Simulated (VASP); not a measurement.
Input of a VASP 6.6.1 run:

INCAR

```
SYSTEM = CsCl
  PREC = Accurate
  ENCUT = 500
  EDIFF = 1E-6
  ISMEAR = 0
  SIGMA = 0.02
  LREAL = .False.
  LASPH = .True.
  NELM = 120
  ALGO = Normal
  ISIF = 2
  LWAVE = .False.
  LCHARG = .False.
  GGA = PE
  NBANDS = 15
  GGA_COMPAT = .False.
```

Contents of KPOINTS:

```
regular mesh
0
Gamma
  6 6 6
  0 0 0
```

The input POSCAR:

```
CsCl
1.0
    4.2056484403      0.0000000000      0.0000000000
    0.0000000000      4.2056484403      0.0000000000
    0.0000000000      0.0000000000      4.2056484403
Cs Cl
1 1
Direct
    0.0000000000      0.0000000000      0.0000000000
    0.5000000000      0.5000000000      0.5000000000
```

Potentials or basis: VASP PAW PBE potentials, release 64 (Cs_sv, Cl).

Run with:

```sh
$ cat potpaw_PBE.64/Cs_sv/POTCAR potpaw_PBE.64/Cl/POTCAR > POTCAR
$ mpirun -np 1 vasp_std > vasp.out
```

Estimate the pressure.

0.0 GPa.

Estimate the band gap on the k mesh.

5.00 eV, direct.

Caveat: spin-orbit coupling is left out, which moves the levels of the heavy elements. A hybrid or GW would open this gap; PBE tends to underestimate it.

Cost: the PBE single point behind this (2 atoms in its input) needed 10 s (wall time) on one MPI rank of Intel Xeon Platinum 8488C (Sapphire Rapids). The host was shared with other jobs, which can slow a run.
